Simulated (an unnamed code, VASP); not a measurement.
## Cl: VASP beside the unnamed code

The input INCAR:

```
SYSTEM = Cl
  PREC = Accurate
  ENCUT = 520
  EDIFF = 1E-6
  ISMEAR = 0
  SIGMA = 0.01
  LREAL = .False.
  LASPH = .True.
  NELM = 60
  ALGO = Normal
  ISIF = 2
  LWAVE = .False.
  LCHARG = .True.
  GGA = PS
  LELF = .True.
  LVHAR = .True.
  NBANDS = 22
```

File KPOINTS:

```
Automatic mesh
0
Gamma
  6 6 2
  0 0 0
```

File POSCAR:

```
Cl
1.0
    3.1252371057     -2.0072452166      0.0000000000
    3.1252371057      2.0072452166      0.0000000000
    0.0000000000      0.0000000000      8.1465598679
Cl
4
Direct
    0.8756350467      0.1243649533      0.6074783337
    0.1243649533      0.8756350467      0.3925216663
    0.6243649533      0.3756350467      0.1074783337
    0.3756350467      0.6243649533      0.8925216663
```

Input for the unnamed code:

```yaml
crystal:
  lattice:
    - [3.1252371057, -2.0072452166, 0.0]
    - [3.1252371057, 2.0072452166, 0.0]
    - [0.0, 0.0, 8.1465598679]
  atoms:
    - { symbol: Cl, position: [0.8756350467, 0.1243649533, 0.6074783337] }
    - { symbol: Cl, position: [0.1243649533, 0.8756350467, 0.3925216663] }
    - { symbol: Cl, position: [0.6243649533, 0.3756350467, 0.1074783337] }
    - { symbol: Cl, position: [0.3756350467, 0.6243649533, 0.8925216663] }
kpoints:
  mp_grid: { grid: [6, 6, 2] }
hamiltonian:
  xc: pbesol
scf:
  occupations: { method: fixed }
  n_extra_bands: 5
output:
  forces: true
  stress: true
  eigenvalues: true
basis:
  ecutwfc: 500
```

Alike in both runs: task single point; functional PBEsol; k mesh 6 × 6 × 2; no spin polarisation.

|  | VASP | unnamed code |
| --- | --- | --- |
| version | VASP 6.6.1 | unnamed code |
| potentials or method | VASP PAW PBE potentials, release 64 (Cl) | plane waves |
| plane-wave cutoff (eV) | 520 | 500 |
| occupations | gaussian, width 0.01 eV | fixed |
| valence electrons in the cell | 28 | 28 |

|  | VASP | unnamed code | unnamed code less VASP |
| --- | --- | --- | --- |
| gap on the k mesh at the Fermi level (eV) | 2.18 | 2.13 | -0.050 |
| pressure (GPa) | -0.2 | 0.1 | +0.33 |
| traceless stress, the component that is largest in VASP (GPa) | 0.92 | 0.66 | -0.257 |
| rms of the force components (eV/Å) | 0.035 | 0.068 | +0.0327 |

VASP's potentials were made for PBE, not for PBEsol. Atom by atom the forces differ by 0.090 eV/Å (rms over components).

Cost of the runs:

|  | VASP | unnamed code |
| --- | --- | --- |
| wall time | not given | 0.91 s |
| run on | 1 core | 4 threads |
| processor | Intel Xeon Platinum 8259CL (Skylake/Cascade Lake) | Arm Neoverse V2 |
| launch command | `mpirun -np 1 vasp_std > vasp.out` | `dft run input.yaml --threads 4 --pin off --max-ram 5529MiB --backend cpu --events-out ev --progress --plain --runs-dir out` |

Each time is that of a single run on a host shared with other jobs, which can slow it. A time includes anything else that the run computed. The unnamed code was a development build. These times show the scale of the cost.
